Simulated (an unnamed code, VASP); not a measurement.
**InSb in VASP and in the unnamed code**

File INCAR:

```
ALGO = Normal
EDIFF = 1E-7
ENCUT = 520
GGA = PE
ISIF = 2
ISMEAR = -1
LASPH = True
LCHARG = False
LREAL = False
LWAVE = False
NBANDS = 26
NELM = 80
PREC = Accurate
SIGMA = 0.08
```

KPOINTS

```
k-points
0
Gamma
  6 6 11
```

POSCAR

```
InSb
1.0
    5.5177100000      0.0000000000      0.0000000000
    0.0000000000      5.8833600000      0.0000000000
    0.0000000000      0.0000000000      3.0630000000
In Sb
2 2
Direct
    0.0000000000      0.0000000000      0.0000000000
    0.5000000000      0.5000000000      0.0000000000
    0.5000000000      0.0000000000      0.8350000000
    0.0000000000      0.5000000000      0.1650000000
```

Input for the unnamed code:

```yaml
crystal:
  lattice:
    - [5.51771, 0.0, 0.0]
    - [0.0, 5.88336, 0.0]
    - [0.0, 0.0, 3.063]
  atoms:
    - { symbol: In, position: [0.0, 0.0, 0.0] }
    - { symbol: In, position: [0.5, 0.5, 0.0] }
    - { symbol: Sb, position: [0.5, 0.0, 0.835] }
    - { symbol: Sb, position: [0.0, 0.5, 0.165] }
kpoints:
  mp_grid: { grid: [6, 6, 11] }
  band_path:
    path:
      - [0.0, 0.0, 0.0]
      - [0.5, 0.0, 0.0]
      - [0.5, 0.5, 0.0]
      - [0.0, 0.5, 0.0]
      - [0.0, 0.0, 0.0]
      - [0.0, 0.0, 0.5]
      - [0.5, 0.0, 0.5]
      - [0.5, 0.5, 0.5]
      - [0.0, 0.5, 0.5]
    npoints: 5
scf:
  occupations: { method: fermi_dirac, width: 0.08 }
hamiltonian:
  xc: pbe
  pseudopotentials: { kind: all_electron, lapw: { basis_error: 0.001 } }
output:
  forces: true
  stress: true
  eigenvalues: true
```

Change from the starting cell: equal xx and yy strain of +3 %.

Alike in both runs: task single point; functional PBE; k mesh 6 × 6 × 11; occupations fermi-dirac, width 0.08 eV; no spin polarisation.

|  | VASP | unnamed code |
| --- | --- | --- |
| version | VASP 6.6.1 | unnamed code |
| potentials or method | VASP PAW PBE potentials, release 64 (In_d, Sb), cutoff 520 eV | all-electron LAPW, scalar-relativistic |

```csv
,VASP,unnamed code,unnamed code less VASP
pressure (GPa),10.9,11.0,+0.02
"traceless stress, the component that is largest in VASP (GPa)",7.89,7.90,+0.012
rms of the force components (eV/Å),0.212,0.212,-0.0002
```

Atom by atom the forces differ by 0.000 eV/Å (rms over components). The unnamed code ran all-electron here, and VASP with PAW potentials.

Neither program's run includes spin-orbit coupling.

Time and hardware:

|  | VASP | unnamed code |
| --- | --- | --- |
| wall time | not given | 84 s |
| run on | 1 core | 1 thread |
| processor | Intel Xeon 6975P-C (Granite Rapids) | Intel Xeon Platinum 8488C (Sapphire Rapids) |
| launch command | `mpirun -np 1 vasp_std > vasp.out` | `dft run input.yaml --threads 1 --pin off --max-ram 4096MiB --backend cpu --events-out ev --progress --plain --runs-dir out` |

Each run was timed once on a host shared with other jobs, which can slow it. A run may also have computed things that aren't shown. The unnamed code was a development build.
